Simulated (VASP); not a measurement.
# Ge3N4 (Fd-3m) in VASP: relaxation of cell and atoms with r2SCAN

Aim: the relaxation of cell and atoms of Ge3N4 with r2SCAN.

All numbers are computed with VASP 6.6.1; they aren't measurements. Logs are shortened: lines on timing, memory, paths and dates and some standing lists are left out, and cuts for length are marked.

## Step 1: The cell of the first run

Symmetry: Fd-3m, No. 227, cubic system. The conventional cell has a = 8.314 Å, b = 8.314 Å, c = 8.314 Å, α = 90.00°, β = 90.00°, γ = 90.00°. Ge (site symmetry -3m) has 6 N at 2.01 Å within 2.7 Å. Ge (site symmetry -43m) has 4 N at 1.92 Å within 2.5 Å. N (site symmetry 3m) has 4 Ge at 1.92 to 2.01 Å within 2.5 Å.

## Step 2: Relaxation of cell and atoms, r2SCAN

The input, POSCAR:

```
Ge3N4
1.0
    0.0000000000      4.1568061700      4.1568061700
    4.1568061700      0.0000000000      4.1568061700
    4.1568061700      4.1568061700      0.0000000000
Ge N
6 8
Direct
    0.6250000000      0.6250000000      0.6250000000
    0.1250000000      0.6250000000      0.6250000000
    0.6250000000      0.6250000000      0.1250000000
    0.6250000000      0.1250000000      0.6250000000
    0.0000000000      0.0000000000      0.0000000000
    0.2500000000      0.2500000000      0.2500000000
    0.3832422849      0.3832422849      0.3832422849
    0.3997268548      0.8667577151      0.8667577151
    0.3832422849      0.3832422849      0.8502731452
    0.8667577151      0.3997268548      0.8667577151
    0.8502731452      0.3832422849      0.3832422849
    0.8667577151      0.8667577151      0.8667577151
    0.3832422849      0.8502731452      0.3832422849
    0.8667577151      0.8667577151      0.3997268548
```

The input, INCAR.step1:

```
ALGO = Normal
EDIFF = 1E-5
EDIFFG = -0.005
ENCUT = 660
GGA = PE
GGA_COMPAT = False
IBRION = 2
ISIF = 3
ISMEAR = -1
KPAR = 4
LASPH = True
LCHARG = False
LREAL = False
LWAVE = True
NELM = 120
NELMIN = 4
NSW = 100
PREC = Accurate
SIGMA = 0.02
```

The input, INCAR.step2:

```
ALGO = Normal
EDIFF = 1E-7
EDIFFG = -0.005
ENCUT = 660
GGA_COMPAT = False
IBRION = 2
ISIF = 3
ISMEAR = -1
ISTART = 1
KPAR = 4
LASPH = True
LCHARG = False
LMIXTAU = True
LREAL = False
LWAVE = False
METAGGA = R2SCAN
NELM = 120
NELMIN = 4
NSW = 80
PREC = Accurate
SIGMA = 0.02
```

The input, KPOINTS:

```
k-points
0
Gamma
  6 6 6
```

Potentials or basis: VASP PAW PBE potentials, release 64 (Ge_d, N).

On the command line:

```
$ cat potpaw_PBE.64/Ge_d/POTCAR potpaw_PBE.64/N/POTCAR > POTCAR
$ cp INCAR.step1 INCAR
$ mpirun -np 4 vasp_std > vasp.out
$ cp INCAR.step2 INCAR
$ mpirun -np 4 vasp_std > vasp.out
```

OUTCAR:

```text
EDIFF = 1E-7
   EDIFFG = -0.005
   ENCUT = 660
   IBRION = 2
   ISIF = 3
   ISMEAR = -1
   ISTART = 1
   LASPH = True
   LREAL = False
   METAGGA = R2SCAN
   NELM = 120
   NELMIN = 4
   NSW = 80
   PREC = Accurate

 ion  position               nearest neighbor table
   1  0.625  0.625  0.625-   8 2.01   9 2.01  10 2.01  11 2.01  13 2.01  14 2.01
   2  0.125  0.625  0.625-   9 2.01  10 2.01  13 2.01  14 2.01   7 2.01  12 2.01
   3  0.625  0.625  0.125-   8 2.01  10 2.01  11 2.01  13 2.01  12 2.01   7 2.01
   4  0.625  0.125  0.625-   8 2.01   9 2.01  11 2.01  14 2.01  12 2.01   7 2.01
   5  0.000  0.000  0.000-  12 1.92  10 1.92   8 1.92  14 1.92
   6  0.250  0.250  0.250-   7 1.92   9 1.92  11 1.92  13 1.92
   7  0.383  0.383  0.383-   6 1.92   3 2.01   4 2.01   2 2.01
   8  0.400  0.867  0.867-   5 1.92   4 2.01   3 2.01   1 2.01
   9  0.383  0.383  0.850-   6 1.92   4 2.01   2 2.01   1 2.01
  10  0.867  0.400  0.867-   5 1.92   3 2.01   2 2.01   1 2.01
  11  0.850  0.383  0.383-   6 1.92   4 2.01   3 2.01   1 2.01
  12  0.867  0.867  0.867-   5 1.92   3 2.01   4 2.01   2 2.01
  13  0.383  0.850  0.383-   6 1.92   3 2.01   2 2.01   1 2.01
  14  0.867  0.867  0.400-   5 1.92   4 2.01   2 2.01   1 2.01

  LATTYP: Found a face centered cubic cell.
 ALAT       =     8.3136123400

  Lattice vectors:

 A1 = (   0.0000000000,   4.1568061700,   4.1568061700)
 A2 = (   4.1568061700,   0.0000000000,   4.1568061700)
 A3 = (   4.1568061700,   4.1568061700,   0.0000000000)

Analysis of symmetry for initial positions (statically):
=====================================================================
 Subroutine PRICEL returns:
 Original cell was already a primitive cell.

 Routine SETGRP: Setting up the symmetry group for a
 face centered cubic supercell.

 Subroutine GETGRP returns: Found 48 space group operations
 (whereof 24 operations were pure point group operations)
 out of a pool of 48 trial point group operations.

The static configuration has the point symmetry T_d .
 The point group associated with its full space group is O_h .

Analysis of symmetry for dynamics (positions and initial velocities):
=====================================================================
 Subroutine PRICEL returns:
 Original cell was already a primitive cell.

 Routine SETGRP: Setting up the symmetry group for a
 face centered cubic supercell.

 Subroutine GETGRP returns: Found 48 space group operations
 (whereof 24 operations were pure point group operations)
 out of a pool of 48 trial point group operations.

The dynamic configuration has the point symmetry T_d .
 The point group associated with its full space group is O_h .

 Subroutine INISYM returns: Found 48 space group operations
 (whereof 24 operations are pure point group operations),
 and found     1 'primitive' translations

----------------------------------------------------------------------------------------

                                     Primitive cell

  volume of cell :     143.6512

  direct lattice vectors                    reciprocal lattice vectors
     0.000000000  4.156806170  4.156806170    -0.120284656  0.120284656  0.120284656
     4.156806170  0.000000000  4.156806170     0.120284656 -0.120284656  0.120284656
     4.156806170  4.156806170  0.000000000     0.120284656  0.120284656 -0.120284656

  length of vectors
     5.878611662  5.878611662  5.878611662     0.208339135  0.208339135  0.208339135

  position of ions in fractional coordinates (direct lattice)
     0.625000000  0.625000000  0.625000000
     0.125000000  0.625000000  0.625000000
     0.625000000  0.625000000  0.125000000
     0.625000000  0.125000000  0.625000000
     0.000000000  0.000000000  0.000000000
     0.250000000  0.250000000  0.250000000
     0.383242285  0.383242285  0.383242285
     0.399726855  0.866757715  0.866757715
     0.383242285  0.383242285  0.850273145
     0.866757715  0.399726855  0.866757715
     0.850273145  0.383242285  0.383242285
     0.866757715  0.866757715  0.866757715
     0.383242285  0.850273145  0.383242285
     0.866757715  0.866757715  0.399726855

  ion indices of the primitive-cell ions
   primitive index   ion index
                 1           1
                 2           2
                 3           3
                 4           4
                 5           5
                 6           6
                 7           7
                 8           8
                 9           9
                10          10
                11          11
                12          12
                13          13
                14          14

----------------------------------------------------------------------------------------

 KPOINTS: k-points

Automatic generation of k-mesh.
 Grid dimensions read from file:
 generate k-points for:    6    6    6

 Generating k-lattice:

  Cartesian coordinates                     Fractional coordinates (reciprocal lattice)
    -0.020047443  0.020047443  0.020047443     0.166666667  0.000000000  0.000000000
     0.020047443 -0.020047443  0.020047443     0.000000000  0.166666667  0.000000000
     0.020047443  0.020047443 -0.020047443     0.000000000  0.000000000  0.166666667

  Length of vectors
     0.034723189  0.034723189  0.034723189

  Shift w.r.t. Gamma in fractional coordinates (k-lattice)
     0.000000000  0.000000000  0.000000000

 Subroutine IBZKPT returns following result:
 ===========================================

 Found     16 irreducible k-points:

 Following reciprocal coordinates:
            Coordinates               Weight
  0.000000  0.000000  0.000000      1.000000
  0.166667  0.000000  0.000000      8.000000
  0.333333  0.000000  0.000000      8.000000
  0.500000  0.000000  0.000000      4.000000
  0.166667  0.166667  0.000000      6.000000
  0.333333  0.166667  0.000000     24.000000
[... 8 lines left out ...]
 -0.333333  0.333333  0.166667     24.000000
 -0.333333  0.500000  0.166667     12.000000
   k-points           NKPTS =     16   k-points in BZ     NKDIM =     16   number of bands    NBANDS=     74
   number of dos      NEDOS =    301   number of ions     NIONS =     14
   total plane-waves  NPLWV = 125000
   dimension x,y,z NGX =    50 NGY =   50 NGZ =   50
   dimension x,y,z NGXF=   100 NGYF=  100 NGZF=  100
   ions per type =               6   8
   NGX,Y,Z   is equivalent  to a cutoff of  14.14, 14.14, 14.14 a.u.
   NGXF,Y,Z  is equivalent  to a cutoff of  28.28, 28.28, 28.28 a.u.
 SYSTEM =  unknown system
   PREC   = accura    normal or accurate (medium, high low for compatibility)
   ISTART =      1    job   : 0-new  1-cont  2-samecut
   ICHARG =      0    charge: 1-file 2-atom 10-const
   ISPIN  =      1    spin polarized calculation?
   LNONCOLLINEAR =      F non collinear calculations
   LSORBIT =      F    spin-orbit coupling
   LASPH  =      T    aspherical Exc in radial PAW
   ENCUT  =  660.0 eV  48.51 Ry    6.96 a.u.  12.31 12.31 12.31*2*pi/ulx,y,z
   NELM   =    120;   NELMIN=  4; NELMDL=  0     # of ELM steps
   EDIFF  = 0.1E-06   stopping-criterion for ELM
   LREAL  =      F    real-space projection
   EDIFFG = -.5E-02   stopping-criterion for IOM
   NSW    =     80    number of steps for IOM
   IBRION =      2    ionic relax: 0-MD 1-quasi-New 2-CG
   NFREE  =      1    steps in history (QN), initial steepest desc. (CG)
   ISIF   =      3    stress and relaxation
   ISYM   =      2    0-nonsym 1-usesym 2-fastsym
   POTIM  = 0.5000    time-step for ionic-motion
   TEBEG  =    0.0;   TEEND  =   0.0 temperature during run
   PSTRESS=    0.0 pullay stress
   NELECT =     124.0000    total number of electrons
   NUPDOWN=      -1.0000    fix difference up-down
   EMIN   =  10.00;   EMAX   =-10.00  energy-range for DOS
   EFERMI =   0.00;   METHOD = LEGACY
   ISMEAR =    -1;   SIGMA  =   0.02  broadening in eV -4-tet -1-fermi 0-gaus
   EFERMI_NEDOS =   21; number of points for ismear=-14 and -15
   IALGO  =     38    algorithm
   IMIX   =      4    mixing-type and parameters
     AMIX     =   0.40;   BMIX     =  1.00
     AMIX_MAG =   1.60;   BMIX_MAG =  1.00
  volume/ion in A,a.u.               =      10.26        69.24
  Fermi-wavevector in a.u.,A,eV,Ry     =   1.558759  2.945627 33.058475  2.429729
  Thomas-Fermi vector in A             =   2.662217
   LORBIT       =      0    0 simple, 1 ext, 2 COOP (PROOUT), +10 PAW based schemes
   METAGGA = R2SCAN    functional components
   LHFCALC =     F    Hartree Fock is set to
   AEXX    =    0.0000 exact exchange contribution
   IVDW    =     0    specifies the selected vdW correction
   LEPSILON=     F    determine dielectric tensor
   LRPA    =     F    only Hartree local field effects (RPA)
 conjugate gradient relaxation of ions
 non-spin polarized calculation
  energy-cutoff  :      660.00
  volume of cell :      143.65
 maximum number of plane-waves:      5577
 NGX is ok and might be reduce to    50

--------------------------------------- Ionic step        1  -------------------------------------------

 number of electron     124.0000001 magnetization

 Free energy of the ion-electron system (eV)
  ---------------------------------------------------
  ext. energy  EPLUGINS =         0.00000000
  ---------------------------------------------------
  free energy    TOTEN  =      -157.45807487 eV

  energy without entropy =     -157.45807487  energy(sigma->0) =     -157.45807487

------------------------ aborting loop because EDIFF is reached ----------------------------------------

  FORCE on cell =-STRESS in cart. coord.  units (eV):
  Direction    XX          YY          ZZ          XY          YZ          ZX
  --------------------------------------------------------------------------------------
  -------------------------------------------------------------------------------------
  Total       -6.5962538     -6.5962538     -6.5962538      0.0000000      0.0000000     -0.0000000
  in kB      -73.5696380    -73.5696380    -73.5696380      0.0000000      0.0000000     -0.0000000
  external PRESSURE =     -73.5696380 kB  Pullay stress =       0.0000000 kB
[... 273 lines left out ...]
  energy  without entropy=     -157.5640035955  energy(sigma->0) =     -157.56400360

--------------------------------------- Ionic step        7  -------------------------------------------

 number of electron     124.0000023 magnetization

 Free energy of the ion-electron system (eV)
  ---------------------------------------------------
  ext. energy  EPLUGINS =         0.00000000
  ---------------------------------------------------
  free energy    TOTEN  =      -157.56400473 eV

  energy without entropy =     -157.56400473  energy(sigma->0) =     -157.56400473

 E-fermi :   7.5858     XC(G=0): -13.4662

 val. band max:        7.0670947217   @ k =  -0.3333   0.3333   0.0000
 cond. band min:       9.7427953182   @ k =   0.0000   0.0000   0.0000
 fundamental gap:      2.6757005965
 Fermi energy:         7.5858049610

 k-point     1 :       0.0000    0.0000    0.0000
  band No.  band energies     occupation
      1     -17.8779      2.00000
      2     -17.8779      2.00000
      3     -17.8779      2.00000
      4     -17.8624      2.00000
      5     -17.8624      2.00000
      6     -17.8624      2.00000
[... 1262 lines left out ...]
  FREE ENERGIE OF THE ION-ELECTRON SYSTEM (eV)
  ---------------------------------------------------
  free  energy   TOTEN  =      -157.5640047321 eV

  energy  without entropy=     -157.5640047321  energy(sigma->0) =     -157.56400473

 reached required accuracy - stopping structural energy minimisation
```

Run time: 31 min. Hardware: 4 MPI ranks of Oxide Virtual Turin-like, shared host; peak memory 0.5 GiB.

Results:

```yaml
Free_energy: -157.5640 eV
Relaxed_volume: 9.94 Å³/atom
Relaxed_cell: a = 5.816 Å, b = 5.816 Å, c = 5.816 Å, α = 60.00°, β = 60.00°, γ = 60.00°
Space_group_after_relaxing_to_0.1_Å: Fd-3m (No. 227)
Energy_gained_by_relaxing: 7.6 meV/atom
Ionic_steps: 7
Pressure_after_relaxing: 0.1 GPa
Band_gap_on_the_k_mesh: 2.68 eV (least direct gap 2.68 eV)
```

Forces on the atoms (eV/Å):
```
Ge   0.000  0.000  0.000
Ge   0.000  0.000  0.000
Ge   0.000  0.000  0.000
Ge   0.000  0.000  0.000
Ge   0.000  0.000  0.000
Ge   0.000  0.000  0.000
N   -0.001 -0.001 -0.001
N    0.001 -0.001 -0.001
N    0.001  0.001 -0.001
N   -0.001  0.001 -0.001
N   -0.001  0.001  0.001
N    0.001  0.001  0.001
N    0.001 -0.001  0.001
N   -0.001 -0.001  0.001
```

Step by step:
| step | energy change (eV) | largest force (eV/Å) | pressure (GPa) | volume (Å³) |
| --- | --- | --- | --- | --- |
| 1 | 0.0000 | 0.0643 | -7.36 | 143.65 |
| 2 | 0.0604 | 0.3863 | 10.34 | 134.08 |
| 3 | -0.1041 | 0.1234 | -0.14 | 139.30 |
| 4 | -0.1041 | 0.1274 | 0.02 | 139.21 |
| 5 | -0.1055 | 0.0682 | 0.08 | 139.04 |
| 6 | -0.1059 | 0.0014 | 0.09 | 139.10 |
| 7 | -0.1059 | 0.0022 | 0.07 | 139.10 |

Final structure:
```
CELL_PARAMETERS angstrom
0.00000 4.11243 4.11243
4.11243 0.00000 4.11243
4.11243 4.11243 0.00000
ATOMIC_POSITIONS crystal
Ge 0.62500 0.62500 0.62500
Ge 0.12500 0.62500 0.62500
Ge 0.62500 0.62500 0.12500
Ge 0.62500 0.12500 0.62500
Ge 0.00000 0.00000 0.00000
Ge 0.25000 0.25000 0.25000
N 0.38309 0.38309 0.38309
N 0.39928 0.86691 0.86691
N 0.38309 0.38309 0.85072
N 0.86691 0.39928 0.86691
N 0.85072 0.38309 0.38309
N 0.86691 0.86691 0.86691
N 0.38309 0.85072 0.38309
N 0.86691 0.86691 0.39928
```

Caveat: the PAW data sets were made with another functional, which shifts forces and pressure a little.
